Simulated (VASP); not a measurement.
A run of VASP 6.6.1:

File INCAR:

```
SYSTEM = WS2
ALGO = Normal
EDIFF = 1E-6
ENCUT = 500
GGA_COMPAT = .FALSE.
ISIF = 2
ISMEAR = 1
LASPH = .TRUE.
LCHARG = .FALSE.
LMAXMIX = 4
LNONCOLLINEAR = .TRUE.
LORBIT = 11
LORBMOM = .TRUE.
LREAL = .FALSE.
LSORBIT = .TRUE.
LWAVE = .FALSE.
MAGMOM = 0 0 0 0 0 0 0 0 0
NBANDS = 39
NELM = 200
PREC = Accurate
SIGMA = 0.1
```

KPOINTS

```
k-points
0
G
  12 12 2
  0 0 0
```

Contents of POSCAR:

```
WS2
1.0
    3.1835200000      0.0000000000      0.0000000000
   -1.5917600000      2.7570100000      0.0000000000
    0.0000000000      0.0000000000     16.9505800000
W S
1 2
Direct
    0.3333333333      0.6666666667      0.0000000000
    0.6666666667      0.3333333333      0.9080000000
    0.6666666667      0.3333333333      0.0920000000
```

Potentials or basis: VASP PAW LDA potentials, release 64 (W_sv, S).

Launch:

```console
$ cat potpaw_LDA.64/W_sv/POTCAR potpaw_LDA.64/S/POTCAR > POTCAR
$ mpirun -np 1 vasp_ncl > vasp.out
```

Hardware: 1 thread of Oxide Virtual Turin-like Processor, with other jobs on the host.

Task: Estimate the wall time of this run.

Result: Wall time 31 min on 1 thread of Oxide Virtual Turin-like Processor, with other jobs on the host, peak memory 0.67 GiB. Counts: scf iterations 23, k points 62.
